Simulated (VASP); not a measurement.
# Mo6C in VASP: a series of runs, part 2 of 2

VASP 6.6.1. The steps go on from the part before.

**3. Single point, PBE**

The input, INCAR:

```
PREC = Accurate
ENCUT = 520
EDIFF = 1E-7
ISMEAR = 0
SIGMA = 0.1
LREAL = F
LASPH = T
NELM = 100
ALGO = Normal
ISIF = 2
LWAVE = F
LCHARG = F
LDIPOL = T
IDIPOL = 3
DIPOL = 0.5 0.5 0.331
GGA = PE
NBANDS = 53
```

The input, KPOINTS:

```
Automatic mesh
0
Gamma
  6 6 1
```

The input, POSCAR:

```
Mo6C
1.0
    4.4695765307      0.0000000000      0.0000000000
   -2.2347882654      3.8707668198      0.0000000000
    0.0000000000      0.0000000000     19.7595667350
Mo C
6 1
Direct
    0.6666666667      0.3333333333      0.2024335884
    0.3333333333      0.6666666667      0.2486060831
    0.0000000000      0.0000000000      0.2947785777
    0.6666666667      0.3333333333      0.3368821116
    0.3333333333      0.6666666667      0.3779725564
    0.0000000000      0.0000000000      0.4180034333
    0.6666666667      0.2222222222      0.4353604027
```

Potentials or basis: VASP PAW PBE potentials, release 64 (Mo_sv, C).

Run with:

```
cat potpaw_PBE.64/Mo_sv/POTCAR potpaw_PBE.64/C/POTCAR > POTCAR
mpirun -np 1 vasp_std > vasp.out
```

OUTCAR:

```text
PREC = Accurate
   ENCUT = 520
   EDIFF = 1E-7
   ISMEAR = 0
   LREAL = F
   LASPH = T
   NELM = 100
   ISIF = 2
   GGA = PE

 ion  position               nearest neighbor table
   1  0.667  0.333  0.202-   4 2.66   2 2.74   2 2.74   2 2.74   3 3.16   3 3.16   3 3.16
   2  0.333  0.667  0.249-   5 2.56   3 2.74   3 2.74   3 2.74   1 2.74   1 2.74   1 2.74   4 3.11
                             4 3.11   4 3.11
   3  0.000  0.000  0.295-   6 2.43   4 2.71   4 2.71   4 2.71   2 2.74   2 2.74   2 2.74   5 3.06
                             5 3.06   5 3.06   1 3.16   1 3.16   1 3.16
   4  0.667  0.333  0.337-   7 2.01   1 2.66   5 2.71   5 2.71   5 2.71   3 2.71   3 2.71   3 2.71
                             6 3.04   6 3.04   6 3.04   2 3.11   2 3.11   2 3.11
[... 1337 lines left out ...]
  external PRESSURE =     -17.1997822 kB  Pullay stress =       0.0000000 kB

 VOLUME and BASIS-vectors are now :
 -----------------------------------------------------------------------------
  energy-cutoff  :      520.00
  volume of cell :      341.85
      direct lattice vectors                 reciprocal lattice vectors
     4.469576531  0.000000000  0.000000000     0.223734842  0.129173371  0.000000000
    -2.234788265  3.870766820  0.000000000     0.000000000  0.258346743  0.000000000
     0.000000000  0.000000000 19.759566735     0.000000000  0.000000000  0.050608397

 POSITION                                       TOTAL-FORCE (eV/Angst)
 -----------------------------------------------------------------------------------
      2.23479      1.29026      4.00000        -0.010493      0.043232      1.429801
     -0.00000      2.58051      4.91235        -0.118760      0.110051     -0.690493
      0.00000      0.00000      5.82470         0.212687     -0.226117     -1.852318
      2.23479      1.29026      6.65664        -0.181297      0.484886     -1.166053
     -0.00000      2.58051      7.46857         0.065612     -0.185100      1.385209
      0.00000      0.00000      8.25957        -0.505438      1.061633      0.855096
      2.48310      0.86017      8.60253         0.537689     -1.288584      0.038757
 -----------------------------------------------------------------------------------
    total drift:                               -0.000002      0.000004     -0.000332

  FREE ENERGIE OF THE ION-ELECTRON SYSTEM (eV)
  ---------------------------------------------------
  free  energy   TOTEN  =       -67.0579555083 eV

  energy  without entropy=      -67.0281294660  energy(sigma->0) =      -67.04304249

 vacuum level on the upper side and lower side of the slab         5.361         4.161
```

OSZICAR:

```text
N       E                     dE             d eps       ncg     rms          rms(c)
DAV:   1     0.872584908637E+03    0.87258E+03   -0.54705E+04  2832   0.146E+03
DAV:   2    -0.350417908356E+02   -0.90763E+03   -0.88875E+03  2451   0.426E+02
DAV:   3    -0.732324898761E+02   -0.38191E+02   -0.37135E+02  2806   0.735E+01
[... 25 lines left out ...]
DAV:  29    -0.670579539211E+02   -0.57799E-05   -0.62798E-07  1891   0.180E-03    0.705E-04
DAV:  30    -0.670579550444E+02   -0.11234E-05   -0.12751E-07  1664   0.959E-04    0.284E-04
DAV:  31    -0.670579553645E+02   -0.32006E-06   -0.37090E-08  1523   0.554E-04    0.158E-04
DAV:  32    -0.670579554761E+02   -0.11164E-06   -0.20932E-08  1499   0.355E-04    0.115E-04
DAV:  33    -0.670579555083E+02   -0.32116E-07   -0.52111E-09  1427   0.270E-04
   1 F= -.67057956E+02 E0= -.67043042E+02  d E =-.298260E-01
```

stdout:

```text
POSCAR found type information on POSCAR MoC
 POSCAR found :  2 types and       7 ions
 scaLAPACK will be used
 LDA part: xc-table for (Slater+PW92), standard interpolation
 POSCAR, INCAR and KPOINTS ok, starting setup
 FFT: planning ... GRIDC
 FFT: planning ... GRID_SOFT
 FFT: planning ... GRID
 WAVECAR not read
 entering main loop
```

Wall time 10 min (1 thread of AMD EPYC 9R14 (Zen 4), shared host); peak memory 0.57 GiB.

What came out:

* Free energy: -67.0580 eV
* Largest force: 1.878 eV/Å
* Band gap on the k mesh: zero (bands 44 and 45 overlap by 0.05 eV)

Forces on the atoms (eV/Å):
```
Mo  -0.010  0.043  1.430
Mo  -0.119  0.110 -0.690
Mo   0.213 -0.226 -1.852
Mo  -0.181  0.485 -1.166
Mo   0.066 -0.185  1.385
Mo  -0.505  1.062  0.855
C    0.538 -1.289  0.039
```

**4. Single point, PBE**

The input, INCAR:

```
SYSTEM = Mo6C
PREC = Accurate
ENCUT = 520
EDIFF = 1E-6
ISMEAR = 0
SIGMA = 0.1
LREAL = .False.
LASPH = .True.
NELM = 80
ALGO = Normal
ISIF = 2
LWAVE = .False.
LCHARG = .False.
LDIPOL = .True.
IDIPOL = 3
DIPOL = 0.5 0.5 0.336
GGA = PE
NBANDS = 53
```

The input, KPOINTS:

```
regular mesh
0
Gamma
  6 6 1
  0 0 0
```

Edit POSCAR of step 3 so:

```diff
@@ -14,2 +14,2 @@
     0.0000000000      0.0000000000      0.4180034333
-    0.6666666667      0.2222222222      0.4353604027
+    0.2222222222      0.8888888889      0.4762559739
```

Potentials or basis: VASP PAW PBE potentials, release 64 (Mo_sv, C).

Run with:

```
cat potpaw_PBE.64/Mo_sv/POTCAR potpaw_PBE.64/C/POTCAR > POTCAR
mpirun -np 1 vasp_std > vasp.out
```

OUTCAR:

```text
SYSTEM = Mo6C
   PREC = Accurate
   ENCUT = 520
   EDIFF = 1E-6
   ISMEAR = 0
   LREAL = .False.
   LASPH = .True.
   NELM = 80
   ISIF = 2
   GGA = PE

 ion  position               nearest neighbor table
   1  0.667  0.333  0.202-   4 2.66   2 2.74   2 2.74   2 2.74   3 3.16   3 3.16   3 3.16
   2  0.333  0.667  0.249-   5 2.56   3 2.74   3 2.74   3 2.74   1 2.74   1 2.74   1 2.74   4 3.11
                             4 3.11   4 3.11
   3  0.000  0.000  0.295-   6 2.43   4 2.71   4 2.71   4 2.71   2 2.74   2 2.74   2 2.74   5 3.06
                             5 3.06   5 3.06   1 3.16   1 3.16   1 3.16
   4  0.667  0.333  0.337-   1 2.66   5 2.71   5 2.71   5 2.71   3 2.71   3 2.71   3 2.71   6 3.04
                             6 3.04   6 3.04   2 3.11   2 3.11   2 3.11
   5  0.333  0.667  0.378-   7 2.34   2 2.56   6 2.70   6 2.70   6 2.70   4 2.71   4 2.71   4 2.71
                             3 3.06   3 3.06   3 3.06
   6  0.000  0.000  0.418-   7 1.75   3 2.43   5 2.70   5 2.70   5 2.70   4 3.04   4 3.04   4 3.04

   7  0.222  0.889  0.476-   6 1.75   5 2.34

  LATTYP: Found a hexagonal cell.
 ALAT       =     4.4695765307
 C/A-ratio  =     4.4209035463

  Lattice vectors:
[... 199 lines left out ...]
      2     -60.6467      2.00000
      3     -60.6025      2.00000
      4     -60.5732      2.00000
      5     -60.4426      2.00000
      6     -60.2186      2.00000
[... 1109 lines left out ...]
     52       1.8263      0.00000
     53       1.9673      0.00000

------------------------ aborting loop because EDIFF is reached ----------------------------------------

 vacuum level on the upper side and lower side of the slab       (xc-potential included)         1.187        -1.196

  FORCE on cell =-STRESS in cart. coord.  units (eV):
  Direction    XX          YY          ZZ          XY          YZ          ZX
  --------------------------------------------------------------------------------------
  -------------------------------------------------------------------------------------
  Total        1.0740531     -2.7101525      1.7736653     -1.2153259     -1.4729919      3.8524373
  in kB        5.0337951    -12.7017484      8.3126875     -5.6959021     -6.9035130     18.0553271
  external PRESSURE =       0.2149114 kB  Pullay stress =       0.0000000 kB

 VOLUME and BASIS-vectors are now :
 -----------------------------------------------------------------------------
  energy-cutoff  :      520.00
  volume of cell :      341.85
      direct lattice vectors                 reciprocal lattice vectors
     4.469576531  0.000000000  0.000000000     0.223734842  0.129173371  0.000000000
    -2.234788265  3.870766820  0.000000000     0.000000000  0.258346743  0.000000000
     0.000000000  0.000000000 19.759566735     0.000000000  0.000000000  0.050608397

 POSITION                                       TOTAL-FORCE (eV/Angst)
 -----------------------------------------------------------------------------------
      2.23479      1.29026      4.00000        -0.004341     -0.108425      2.202104
     -0.00000      2.58051      4.91235        -0.066424      0.193144     -0.797473
      0.00000      0.00000      5.82470         0.502454     -0.307305     -3.080806
      2.23479      1.29026      6.65664        -0.158450      0.418954     -1.194346
     -0.00000      2.58051      7.46857        -0.389303     -0.005318      1.230249
      0.00000      0.00000      8.25957        -3.596796      0.998723      1.582652
     -0.99324      3.44068      9.41061         3.712859     -1.189773      0.057620
 -----------------------------------------------------------------------------------
    total drift:                               -0.000075      0.000027     -0.000040

  FREE ENERGIE OF THE ION-ELECTRON SYSTEM (eV)
  ---------------------------------------------------
  free  energy   TOTEN  =       -65.2604119931 eV

  energy  without entropy=      -65.2156660694  energy(sigma->0) =      -65.23803903

 vacuum level on the upper side and lower side of the slab         6.237         3.788
```

Run time: 10 min. Hardware: 1 thread of AMD EPYC 9R14 (Zen 4), shared host; peak memory 0.58 GiB.

Results:

```yaml
Free_energy: -65.2604 eV
Largest_force: 4.055 eV/Å
Band_gap_on_the_k_mesh: zero (bands 44 and 45 overlap by 0.10 eV)
```

Forces in eV/Å, atoms in the order of the input:
```
Mo  -0.004 -0.108  2.202
Mo  -0.066  0.193 -0.797
Mo   0.502 -0.307 -3.081
Mo  -0.158  0.419 -1.194
Mo  -0.389 -0.005  1.230
Mo  -3.597  0.999  1.583
C    3.713 -1.190  0.058
```

Levels at points of the mesh, in eV from the Fermi level:
```tsv
k point	band 42	band 43	band 44	band 45	band 46	band 47
(0.00, 0.00, 0.00)	-1.24	-0.79	-0.65	0.37	0.57	1.06
(0.50, 0.00, 0.00)	-0.73	-0.31	-0.03	0.15	0.20	0.60
(0.00, 0.50, 0.00)	-0.71	-0.37	-0.04	0.19	0.36	0.60
(0.50, 0.50, 0.00)	-0.76	-0.57	-0.18	0.00	0.10	0.31
```

**5. Overview**

```csv
cell,gap on the mesh (eV),largest force (eV/Å)
"as given, atomic positions A",none,2.28
"as given, atomic positions B",none,1.88
"as given, atomic positions C",none,4.05
```

Alike in all rows: task single point; level PBE; potentials or basis VASP PAW PBE potentials, release 64 (Mo_sv, C); no spin polarisation; k mesh 6 × 6 × 1; cutoff (eV) 520; smearing gaussian 0.1 eV.

Total energies depend on the potentials used, so only differences within one code and one set of settings carry meaning.
